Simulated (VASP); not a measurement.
# MgF2 (Pa-3) in VASP: notebook

The runs below take MgF2 through single point, with PBEsol.

All numbers are computed with VASP 6.6.1; they aren't measurements. Logs are shortened: lines on timing, memory, paths and dates and some standing lists are left out, and cuts for length are marked.

### Step 1. The cell of the first run

Symmetry: Pa-3, No. 205, cubic system. Conventional cell: a = 5.012 Å, b = 5.012 Å, c = 5.012 Å, α = 90.00°, β = 90.00°, γ = 90.00°. Within 2.7 Å of Mg (site symmetry -3) lie 6 F at 2.05 Å. Within 2.8 Å of F (site symmetry 3) lie 3 Mg at 2.05 Å and 7 F at 2.66 to 2.78 Å.

### Step 2. Single point, PBEsol

Contents of INCAR:

```
  ALGO = Normal
  EDIFF = 1E-6
  ENCUT = 600
  GGA = PS
  GGA_COMPAT = False
  ISIF = 2
  ISMEAR = 0
  LASPH = True
  LCHARG = False
  LREAL = False
  LWAVE = False
  NBANDS = 60
  NELM = 120
  PREC = Accurate
  SIGMA = 0.1
```

Contents of KPOINTS:

```
k-points
0
Gamma
  4 4 4
```

Contents of POSCAR:

```
MgF2
1.0
    5.0123390000      0.0000000000      0.0000000000
    0.0000000000      5.0123390000      0.0000000000
    0.0000000000      0.0000000000      5.0123390000
Mg F
4 8
Direct
    0.0000000000      0.5000000000      0.5000000000
    0.5000000000      0.5000000000      0.0000000000
    0.5000000000      0.0000000000      0.5000000000
    0.0000000000      0.0000000000      0.0000000000
    0.3399270000      0.1600730000      0.8399270000
    0.1600730000      0.8399270000      0.3399270000
    0.8399270000      0.3399270000      0.1600730000
    0.6600730000      0.6600730000      0.6600730000
    0.3399270000      0.3399270000      0.3399270000
    0.1600730000      0.6600730000      0.8399270000
    0.8399270000      0.1600730000      0.6600730000
    0.6600730000      0.8399270000      0.1600730000
```

Potentials or basis: VASP PAW PBE potentials, release 64 (Mg_sv, F).

Launch:

```console
$ cat potpaw_PBE.64/Mg_sv/POTCAR potpaw_PBE.64/F/POTCAR > POTCAR
$ mpirun -np 1 vasp_std > vasp.out
```

OUTCAR:

```text
EDIFF = 1E-6
   ENCUT = 600
   GGA = PS
   ISIF = 2
   ISMEAR = 0
   LASPH = True
   LREAL = False
   NELM = 120
   PREC = Accurate

 ion  position               nearest neighbor table
   1  0.000  0.500  0.500-   7 2.05  10 2.05   8 2.05   9 2.05   6 2.05  11 2.05
   2  0.500  0.500  0.000-   8 2.05   9 2.05   5 2.05   7 2.05  10 2.05  12 2.05
   3  0.500  0.000  0.500-   5 2.05  12 2.05   8 2.05   9 2.05  11 2.05   6 2.05
   4  0.000  0.000  0.000-   6 2.05  11 2.05   7 2.05  10 2.05   5 2.05  12 2.05
   5  0.340  0.160  0.840-   3 2.05   2 2.05   4 2.05
   6  0.160  0.840  0.340-   4 2.05   3 2.05   1 2.05
   7  0.840  0.340  0.160-   1 2.05   2 2.05   4 2.05
   8  0.660  0.660  0.660-   2 2.05   1 2.05   3 2.05
   9  0.340  0.340  0.340-   2 2.05   1 2.05   3 2.05
  10  0.160  0.660  0.840-   1 2.05   2 2.05   4 2.05
  11  0.840  0.160  0.660-   4 2.05   3 2.05   1 2.05
  12  0.660  0.840  0.160-   3 2.05   2 2.05   4 2.05

  LATTYP: Found a simple cubic cell.
 ALAT       =     5.0123390000

  Lattice vectors:

 A1 = (   5.0123390000,   0.0000000000,   0.0000000000)
 A2 = (   0.0000000000,   5.0123390000,   0.0000000000)
 A3 = (   0.0000000000,   0.0000000000,   5.0123390000)

Analysis of symmetry for initial positions (statically):
=====================================================================
 Subroutine PRICEL returns:
 Original cell was already a primitive cell.

 Routine SETGRP: Setting up the symmetry group for a
 simple cubic supercell.

 Subroutine GETGRP returns: Found 24 space group operations
 (whereof  6 operations were pure point group operations)
 out of a pool of 48 trial point group operations.

The static configuration has the point symmetry S_6 .
 The point group associated with its full space group is T_h .

Analysis of symmetry for dynamics (positions and initial velocities):
=====================================================================
 Subroutine PRICEL returns:
 Original cell was already a primitive cell.

 Routine SETGRP: Setting up the symmetry group for a
 simple cubic supercell.

 Subroutine GETGRP returns: Found 24 space group operations
 (whereof  6 operations were pure point group operations)
 out of a pool of 48 trial point group operations.

The dynamic configuration has the point symmetry S_6 .
 The point group associated with its full space group is T_h .

 Subroutine INISYM returns: Found 24 space group operations
 (whereof  6 operations are pure point group operations),
 and found     1 'primitive' translations

----------------------------------------------------------------------------------------

                                     Primitive cell

  volume of cell :     125.9277

  direct lattice vectors                    reciprocal lattice vectors
     5.012339000  0.000000000  0.000000000     0.199507655  0.000000000  0.000000000
     0.000000000  5.012339000  0.000000000     0.000000000  0.199507655  0.000000000
     0.000000000  0.000000000  5.012339000     0.000000000  0.000000000  0.199507655

  length of vectors
     5.012339000  5.012339000  5.012339000     0.199507655  0.199507655  0.199507655

  position of ions in fractional coordinates (direct lattice)
     0.000000000  0.500000000  0.500000000
     0.500000000  0.500000000  0.000000000
     0.500000000  0.000000000  0.500000000
     0.000000000  0.000000000  0.000000000
     0.339927000  0.160073000  0.839927000
     0.160073000  0.839927000  0.339927000
     0.839927000  0.339927000  0.160073000
     0.660073000  0.660073000  0.660073000
     0.339927000  0.339927000  0.339927000
     0.160073000  0.660073000  0.839927000
     0.839927000  0.160073000  0.660073000
     0.660073000  0.839927000  0.160073000

  ion indices of the primitive-cell ions
   primitive index   ion index
                 1           1
                 2           2
                 3           3
                 4           4
                 5           5
                 6           6
                 7           7
                 8           8
                 9           9
                10          10
                11          11
                12          12

----------------------------------------------------------------------------------------

 KPOINTS: k-points

Automatic generation of k-mesh.
 Grid dimensions read from file:
 generate k-points for:    4    4    4

 Generating k-lattice:

  Cartesian coordinates                     Fractional coordinates (reciprocal lattice)
     0.049876914  0.000000000  0.000000000     0.250000000  0.000000000  0.000000000
     0.000000000  0.049876914  0.000000000     0.000000000  0.250000000  0.000000000
     0.000000000  0.000000000  0.049876914     0.000000000  0.000000000  0.250000000

  Length of vectors
     0.049876914  0.049876914  0.049876914

  Shift w.r.t. Gamma in fractional coordinates (k-lattice)
     0.000000000  0.000000000  0.000000000

 Subroutine IBZKPT returns following result:
 ===========================================

 Found     11 irreducible k-points:

 Following reciprocal coordinates:
            Coordinates               Weight
  0.000000  0.000000  0.000000      1.000000
  0.250000  0.000000  0.000000      6.000000
  0.500000  0.000000  0.000000      3.000000
  0.250000  0.250000  0.000000     12.000000
  0.500000  0.250000  0.000000      6.000000
 -0.250000  0.500000  0.000000      6.000000
  0.500000  0.500000  0.000000      3.000000
  0.250000  0.250000  0.250000      8.000000
  0.500000  0.250000  0.250000     12.000000
  0.500000  0.500000  0.250000      6.000000
  0.500000  0.500000  0.500000      1.000000
   k-points           NKPTS =     11   k-points in BZ     NKDIM =     11   number of bands    NBANDS=     60
   number of dos      NEDOS =    301   number of ions     NIONS =     12
   total plane-waves  NPLWV =  64000
   dimension x,y,z NGX =    40 NGY =   40 NGZ =   40
   dimension x,y,z NGXF=    80 NGYF=   80 NGZF=   80
   ions per type =               4   8
   NGX,Y,Z   is equivalent  to a cutoff of  13.27, 13.27, 13.27 a.u.
   NGXF,Y,Z  is equivalent  to a cutoff of  26.53, 26.53, 26.53 a.u.
 SYSTEM =  unknown system
   PREC   = accura    normal or accurate (medium, high low for compatibility)
   ISTART =      0    job   : 0-new  1-cont  2-samecut
   ICHARG =      2    charge: 1-file 2-atom 10-const
   ISPIN  =      1    spin polarized calculation?
   LNONCOLLINEAR =      F non collinear calculations
   LSORBIT =      F    spin-orbit coupling
   LASPH  =      T    aspherical Exc in radial PAW
   ENCUT  =  600.0 eV  44.10 Ry    6.64 a.u.  10.01 10.01 10.01*2*pi/ulx,y,z
   NELM   =    120;   NELMIN=  2; NELMDL= -5     # of ELM steps
   EDIFF  = 0.1E-05   stopping-criterion for ELM
   LREAL  =      F    real-space projection
   EDIFFG = 0.1E-04   stopping-criterion for IOM
   NSW    =      0    number of steps for IOM
   IBRION =     -1    ionic relax: 0-MD 1-quasi-New 2-CG
   NFREE  =      0    steps in history (QN), initial steepest desc. (CG)
   ISIF   =      2    stress and relaxation
   ISYM   =      2    0-nonsym 1-usesym 2-fastsym
   POTIM  = 0.5000    time-step for ionic-motion
   TEBEG  =    0.0;   TEEND  =   0.0 temperature during run
   PSTRESS=    0.0 pullay stress
   NELECT =      96.0000    total number of electrons
   NUPDOWN=      -1.0000    fix difference up-down
   EMIN   =  10.00;   EMAX   =-10.00  energy-range for DOS
   EFERMI =   0.00;   METHOD = LEGACY
   ISMEAR =     0;   SIGMA  =   0.10  broadening in eV -4-tet -1-fermi 0-gaus
   EFERMI_NEDOS =   21; number of points for ismear=-14 and -15
   IALGO  =     38    algorithm
   IMIX   =      4    mixing-type and parameters
     AMIX     =   0.40;   BMIX     =  1.00
     AMIX_MAG =   1.60;   BMIX_MAG =  1.00
  volume/ion in A,a.u.               =      10.49        70.82
  Fermi-wavevector in a.u.,A,eV,Ry     =   1.495517  2.826118 30.430414  2.236572
  Thomas-Fermi vector in A             =   2.607652
   LORBIT       =      0    0 simple, 1 ext, 2 COOP (PROOUT), +10 PAW based schemes
   GGA     = PS    functional components
   LHFCALC =     F    Hartree Fock is set to
   AEXX    =    0.0000 exact exchange contribution
   IVDW    =     0    specifies the selected vdW correction
   LEPSILON=     F    determine dielectric tensor
   LRPA    =     F    only Hartree local field effects (RPA)
 non-spin polarized calculation
 Gauss-broadening in eV      SIGMA  =   0.10
  energy-cutoff  :      600.00
  volume of cell :      125.93
 maximum number of plane-waves:      4224
   NGX = 21   NGY = 21   NGZ = 21

 number of electron      95.9999913 magnetization

 Free energy of the ion-electron system (eV)
  ---------------------------------------------------
  ext. energy  EPLUGINS =         0.00000000
  ---------------------------------------------------
  free energy    TOTEN  =       -64.44419896 eV

  energy without entropy =      -64.44419896  energy(sigma->0) =      -64.44419896

 E-fermi :  -0.4247     XC(G=0): -10.4711

 val. band max:       -0.9809262348   @ k =   0.0000   0.0000   0.0000
 cond. band min:       5.5662468331   @ k =   0.0000   0.0000   0.0000
 fundamental gap:      6.5471730679
 Fermi energy:        -0.4247293288

 k-point     1 :       0.0000    0.0000    0.0000
  band No.  band energies     occupation
      1     -71.7827      2.00000
      2     -71.7813      2.00000
      3     -71.7813      2.00000
      4     -71.7813      2.00000
      5     -38.7760      2.00000
      6     -38.7730      2.00000
[... 52 lines left out ...]
     59      13.8073      0.00000
     60      13.8073      0.00000

 k-point     2 :       0.2500    0.0000    0.0000
  band No.  band energies     occupation
      1     -71.7823      2.00000
      2     -71.7816      2.00000
      3     -71.7816      2.00000
      4     -71.7816      2.00000
      5     -38.7754      2.00000
      6     -38.7733      2.00000
[... 564 lines left out ...]
      4     -71.7818      2.00000
      5     -38.7745      2.00000
      6     -38.7745      2.00000
[... 52 lines left out ...]
     59      14.5244      0.00000
     60      14.5244      0.00000

------------------------ aborting loop because EDIFF is reached ----------------------------------------

  FORCE on cell =-STRESS in cart. coord.  units (eV):
  Direction    XX          YY          ZZ          XY          YZ          ZX
  --------------------------------------------------------------------------------------
  -------------------------------------------------------------------------------------
  Total       -3.1493603     -3.1493603     -3.1493603     -0.0000000      0.0000000     -0.0000000
  in kB      -40.0692873    -40.0692873    -40.0692873     -0.0000000      0.0000000     -0.0000000
  external PRESSURE =     -40.0692873 kB  Pullay stress =       0.0000000 kB

 VOLUME and BASIS-vectors are now :
 -----------------------------------------------------------------------------
  energy-cutoff  :      600.00
  volume of cell :      125.93
      direct lattice vectors                 reciprocal lattice vectors
     5.012339000  0.000000000  0.000000000     0.199507655  0.000000000  0.000000000
     0.000000000  5.012339000  0.000000000     0.000000000  0.199507655  0.000000000
     0.000000000  0.000000000  5.012339000     0.000000000  0.000000000  0.199507655

 POSITION                                       TOTAL-FORCE (eV/Angst)
 -----------------------------------------------------------------------------------
      0.00000      2.50617      2.50617        -0.000000     -0.000000     -0.000000
      2.50617      2.50617      0.00000        -0.000000     -0.000000     -0.000000
      2.50617      0.00000      2.50617        -0.000000     -0.000000     -0.000000
      0.00000      0.00000      0.00000        -0.000000     -0.000000     -0.000000
      1.70383      0.80234      4.21000        -0.010984      0.010984     -0.010984
      0.80234      4.21000      1.70383         0.010984     -0.010984     -0.010984
      4.21000      1.70383      0.80234        -0.010984     -0.010984      0.010984
      3.30851      3.30851      3.30851         0.010984      0.010984      0.010984
      1.70383      1.70383      1.70383        -0.010984     -0.010984     -0.010984
      0.80234      3.30851      4.21000         0.010984      0.010984     -0.010984
      4.21000      0.80234      3.30851        -0.010984      0.010984      0.010984
      3.30851      4.21000      0.80234         0.010984     -0.010984      0.010984
 -----------------------------------------------------------------------------------
    total drift:                                0.000000      0.000000     -0.000000

  FREE ENERGIE OF THE ION-ELECTRON SYSTEM (eV)
  ---------------------------------------------------
  free  energy   TOTEN  =       -64.4441989600 eV

  energy  without entropy=      -64.4441989600  energy(sigma->0) =      -64.44419896
```

It took 2.4 min on 1 thread of AMD EPYC 7R43 (Zen 3), shared host; peak memory 0.22 GiB.

Results:

```yaml
Free_energy: -64.4442 eV
Pressure: -4.0 GPa
Largest_force: 0.019 eV/Å
Band_gap_on_the_k_mesh: 6.55 eV
```

Forces on the atoms (eV/Å):
```
Mg   0.000  0.000  0.000
Mg   0.000  0.000  0.000
Mg   0.000  0.000  0.000
Mg   0.000  0.000  0.000
F   -0.011  0.011 -0.011
F    0.011 -0.011 -0.011
F   -0.011 -0.011  0.011
F    0.011  0.011  0.011
F   -0.011 -0.011 -0.011
F    0.011  0.011 -0.011
F   -0.011  0.011  0.011
F    0.011 -0.011  0.011
```

Levels at points of the mesh, in eV from the valence-band top:
| k point | band 46 | band 47 | band 48 | band 49 | band 50 | band 51 |
| --- | --- | --- | --- | --- | --- | --- |
| (0.00, 0.00, 0.00) | 0.00 | 0.00 | 0.00 | 6.55 | 12.18 | 12.18 |
| (0.50, 0.00, 0.00) | -0.28 | -0.06 | -0.06 | 8.80 | 8.80 | 12.53 |
| (0.50, 0.50, 0.00) | -0.26 | -0.26 | -0.26 | 10.35 | 10.35 | 10.35 |
| (0.50, 0.50, 0.50) | -0.48 | -0.48 | -0.48 | 11.51 | 11.51 | 11.51 |

Caveat: the cutoff is under 1.25 times the usual one of these potentials, so pressure, stress and relaxed cells hold a basis-set (Pulay) error; the cell stands under tension; the PAW data sets were made with another functional, which shifts forces and pressure a little.

### Step 3. Single point, PBEsol

INCAR: that of step 2 with these lines changed.

```diff
@@ -2,3 +2,3 @@
   EDIFF = 1E-6
-  ENCUT = 600
+  ENCUT = 750
   GGA = PS
```

KPOINTS is that of step 2.

POSCAR is that of step 2.

Potentials or basis: VASP PAW PBE potentials, release 64 (Mg_sv, F).

Launch:

```console
$ cat potpaw_PBE.64/Mg_sv/POTCAR potpaw_PBE.64/F/POTCAR > POTCAR
$ mpirun -np 1 vasp_std > vasp.out
```

Run time: 1.8 min. Hardware: 1 thread of AMD EPYC 7R43 (Zen 3), shared host; peak memory 0.33 GiB.

It converged, with:

```yaml
Free_energy: -64.4046 eV
Pressure: -4.1 GPa
Largest_force: 0.019 eV/Å
Band_gap_on_the_k_mesh: 6.54 eV
```

Forces in eV/Å, atoms in the order of the input:
```
Mg   0.000  0.000  0.000
Mg   0.000  0.000  0.000
Mg   0.000  0.000  0.000
Mg   0.000  0.000  0.000
F   -0.011  0.011 -0.011
F    0.011 -0.011 -0.011
F   -0.011 -0.011  0.011
F    0.011  0.011  0.011
F   -0.011 -0.011 -0.011
F    0.011  0.011 -0.011
F   -0.011  0.011  0.011
F    0.011 -0.011  0.011
```

Levels at points of the mesh, in eV from the valence-band top:
| k point | band 45 | band 46 | band 47 | band 48 | band 49 | band 50 | band 51 | band 52 |
| --- | --- | --- | --- | --- | --- | --- | --- | --- |
| (0.00, 0.00, 0.00) | -0.26 | 0.00 | 0.00 | 0.00 | 6.54 | 12.18 | 12.18 | 12.18 |
| (0.50, 0.00, 0.00) | -0.28 | -0.28 | -0.06 | -0.06 | 8.79 | 8.79 | 12.52 | 12.52 |
| (0.50, 0.50, 0.00) | -0.26 | -0.26 | -0.26 | -0.26 | 10.34 | 10.34 | 10.34 | 10.34 |
| (0.50, 0.50, 0.50) | -0.48 | -0.48 | -0.48 | -0.48 | 11.50 | 11.50 | 11.50 | 11.50 |

Caveat: the cell stands under tension; the PAW data sets were made with another functional, which shifts forces and pressure a little.

### Step 4. Single point, PBEsol

This run uses another cell than the first one, of 10.14 Å³/atom.

Contents of INCAR:

```
PREC = Accurate ; ENCUT = 750
EDIFF = 1E-6 ; ISMEAR = 0
SIGMA = 0.02 ; LREAL = False
LASPH = True ; NELM = 120
ALGO = Normal ; ISIF = 2
LWAVE = False ; LCHARG = False
GGA = PS ; NBANDS = 60
GGA_COMPAT = False
```

Contents of KPOINTS:

```
Automatic mesh
0
Gamma
  6 6 6
```

Contents of POSCAR:

```
MgF2
1.0
    4.9547965381      0.0000000000      0.0000000000
    0.0000000000      4.9547965381      0.0000000000
    0.0000000000      0.0000000000      4.9547965381
Mg F
4 8
Direct
    0.0000000000      0.5000000000      0.5000000000
    0.5000000000      0.5000000000      0.0000000000
    0.5000000000      0.0000000000      0.5000000000
    0.0000000000      0.0000000000      0.0000000000
    0.3400769856      0.1599230144      0.8400769856
    0.1599230144      0.8400769856      0.3400769856
    0.8400769856      0.3400769856      0.1599230144
    0.6599230144      0.6599230144      0.6599230144
    0.3400769856      0.3400769856      0.3400769856
    0.1599230144      0.6599230144      0.8400769856
    0.8400769856      0.1599230144      0.6599230144
    0.6599230144      0.8400769856      0.1599230144
```

Launch:

```console
$ cat potpaw_PBE.64/Mg_sv/POTCAR potpaw_PBE.64/F/POTCAR > POTCAR
$ mpirun -np 1 vasp_std > vasp.out
```

Run time: 2.7 min. Hardware: 1 thread of Intel Xeon 6975P-C (Granite Rapids), shared host; peak memory 0.45 GiB.

Results (log left out):

```
Free energy            : -64.4459 eV
Pressure               : -0.6 GPa
Band gap on the k mesh : 6.80 eV
```

Levels at points of the mesh, in eV from the valence-band top:
```
           k point  band 44  band 45  band 46  band 47  band 48  band 49  band 50  band 51  band 52  band 53
(0.00, 0.00, 0.00)    -0.85    -0.28     0.00     0.00     0.00     6.80    12.46    12.46    12.46    13.43
(0.50, 0.00, 0.00)    -0.69    -0.29    -0.29    -0.06    -0.06     9.09     9.09    12.84    12.84    13.51
(0.50, 0.50, 0.00)    -0.88    -0.28    -0.28    -0.28    -0.28    10.65    10.65    10.65    10.65    13.48
(0.50, 0.50, 0.50)    -0.96    -0.51    -0.51    -0.51    -0.51    11.78    11.78    11.78    11.78    11.86
```

Caveat: the PAW data sets were made with another functional, which shifts forces and pressure a little. A k mesh can miss the band edges.

### Step 5. The runs side by side

```csv
cell,k mesh,cutoff (eV),smearing,mended,gap on the mesh (eV),pressure (GPa),largest force (eV/Å)
"a = 5.012 Å, 12 atoms",4 × 4 × 4,600,gaussian 0.1 eV,-,6.55,-4.0,0.02
"a = 5.012 Å, 12 atoms",4 × 4 × 4,750,gaussian 0.1 eV,yes,6.54,-4.1,0.02
"a = 4.955 Å, 12 atoms",6 × 6 × 6,750,gaussian 0.02 eV,yes,6.80,-0.6,-
```

Alike in all rows: task single point; level PBEsol; potentials or basis VASP PAW PBE potentials, release 64 (Mg_sv, F); no spin polarisation.

Caveats: the PAW data sets were made with another functional, which shifts forces and pressure a little; the cell stands under tension (at least some runs); the cutoff is under 1.25 times the usual one of these potentials, so pressure, stress and relaxed cells hold a basis-set (Pulay) error (at least some runs).

Total energies depend on the potentials used, so only differences within one code and one set of settings carry meaning.
